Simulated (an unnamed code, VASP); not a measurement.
# CuSn3 in VASP and in the unnamed code

INCAR

```
ALGO = Fast
EDIFF = 1E-6
ENCUT = 520
GGA = PS
ISIF = 2
ISMEAR = 0
LASPH = T
LCHARG = T
LELF = T
LREAL = F
LVHAR = T
LWAVE = F
NBANDS = 34
NELM = 80
PREC = Accurate
SIGMA = 0.15
```

File KPOINTS:

```
k-points
0
Gamma
  14 14 14
```

POSCAR

```
CuSn3
1.0
   -2.3091160394      2.3091160394      4.2260234635
    2.3091160394     -2.3091160394      4.2260234635
    2.3091160394      2.3091160394     -4.2260234635
Cu Sn
1 3
Direct
    0.0000000000      0.0000000000      0.0000000000
    0.7500000000      0.2500000000      0.5000000000
    0.2500000000      0.7500000000      0.5000000000
    0.5354943604      0.5354943604      0.0000000000
```

Input for the unnamed code:

```yaml
crystal:
  lattice:
    - [-2.3091160394, 2.3091160394, 4.2260234635]
    - [2.3091160394, -2.3091160394, 4.2260234635]
    - [2.3091160394, 2.3091160394, -4.2260234635]
  atoms:
    - { symbol: Cu, position: [0.0, 0.0, 0.0] }
    - { symbol: Sn, position: [0.75, 0.25, 0.5] }
    - { symbol: Sn, position: [0.25, 0.75, 0.5] }
    - { symbol: Sn, position: [0.5354943604, 0.5354943604, 0.0] }
basis:
  ecutwfc: 420
kpoints:
  mp_grid: { grid: [14, 14, 14] }
hamiltonian:
  xc: pbesol
scf:
  occupations: { method: gaussian, width: 0.15 }
output:
  forces: true
  stress: true
  eigenvalues: true
```

Alike in both runs: task single point; functional PBEsol; k mesh 14 × 14 × 14; occupations gaussian, width 0.15 eV; no spin polarisation.

|  | VASP | unnamed code |
| --- | --- | --- |
| version | VASP 6.6.1 | unnamed code |
| potentials or method | VASP PAW PBE potentials, release 64 (Cu, Sn_d) | scalar-relativistic, plane waves, PAW |
| plane-wave cutoff (eV) | 520 | 420 |
| valence electrons in the cell | 53 | 61 |

The unnamed code gave:

| Property | Result |
| --- | --- |
| gap on the k mesh at the Fermi level (eV) | none |
| pressure (GPa) | 1.6 |
| traceless stress, the component that is largest in VASP (GPa) | -0.76 |
| rms of the force components (eV/Å) | 0.606 |

Q: What did VASP give for the same quantities?

A: gap on the k mesh at the Fermi level (eV): none; pressure (GPa): 1.6; traceless stress, the component that is largest in VASP (GPa): -0.74; rms of the force components (eV/Å): 0.606.

VASP's potentials were made for PBE, not for PBEsol. Atom by atom the forces differ by 0.000 eV/Å (rms over components). A gap of «none» marks a metal or a gap that the smearing closes. The functional is the same, so the differences come from potentials, cutoffs and numerics. VASP's potentials hold 53 valence electrons a cell and the unnamed code's 61, so a difference there can come from the potentials and not from the codes.

How long it took:

|  | VASP | unnamed code |
| --- | --- | --- |
| wall time | not given | 37 s |
| run on | 1 core | 1 thread |
| processor | Intel Xeon 6975P-C (Granite Rapids) | Intel Xeon 6975P-C (Granite Rapids) |
| launch command | `mpirun -np 1 vasp_std > vasp.out` | `dft run input.yaml --threads 1 --pin off --max-ram 2560MiB --backend cpu --events-out ev --progress --plain --runs-dir out` |

Each time is that of a single run on a shared host, so it is rough. A time includes anything else that the run computed. The unnamed code was a development build. These times show the scale of the cost.
